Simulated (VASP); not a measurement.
**GaAs: single point with HSE06**

The system is GaAs.

```
Ga As
1.0
     0.00000    2.82665    2.82665
     2.82665    0.00000    2.82665
     2.82665    2.82665    0.00000
Ga As
1 1
Direct
  0.00000 0.00000 0.00000
  0.25000 0.25000 0.25000
```

| Property | Result |
| --- | --- |
| Program | VASP 6.6.1 |
| Task | single point |
| Functional | HSE06 |
| Potentials or basis | VASP PAW PBE potentials, release 64 (Ga_d, As) |
| Cutoff | 400 eV |
| k mesh | 6 × 6 × 6 |
| Occupations | gaussian, width 0.01 eV |
| Spin | no spin polarisation |

```yaml
Pressure: 0.8 GPa
Band_gap_on_the_k_mesh: 1.42 eV
```

Levels at points of the mesh, in eV from the valence-band top:
```
           k point  band 5  band 6  band 7  band 8  band 9  band 10  band 11  band 12  band 13  band 14
(0.00, 0.00, 0.00)  -17.29  -13.96    0.00    0.00    0.00     1.42     4.54     4.54     4.54     8.58
(0.50, 0.00, 0.00)  -17.28  -12.04   -7.20   -1.23   -1.23     1.77     5.46     5.46     8.65    11.58
(0.50, 0.50, 0.00)  -17.28  -11.22   -7.38   -2.90   -2.90     2.07     2.33    11.52    11.52    12.24
```

Run time: 55 min on 1 thread of Intel Xeon 8259CL, with other jobs on the host, peak memory 0.28 GiB.

Caveat: the PAW data sets were made with another functional, which shifts forces and pressure a little. A k mesh can miss the band edges.
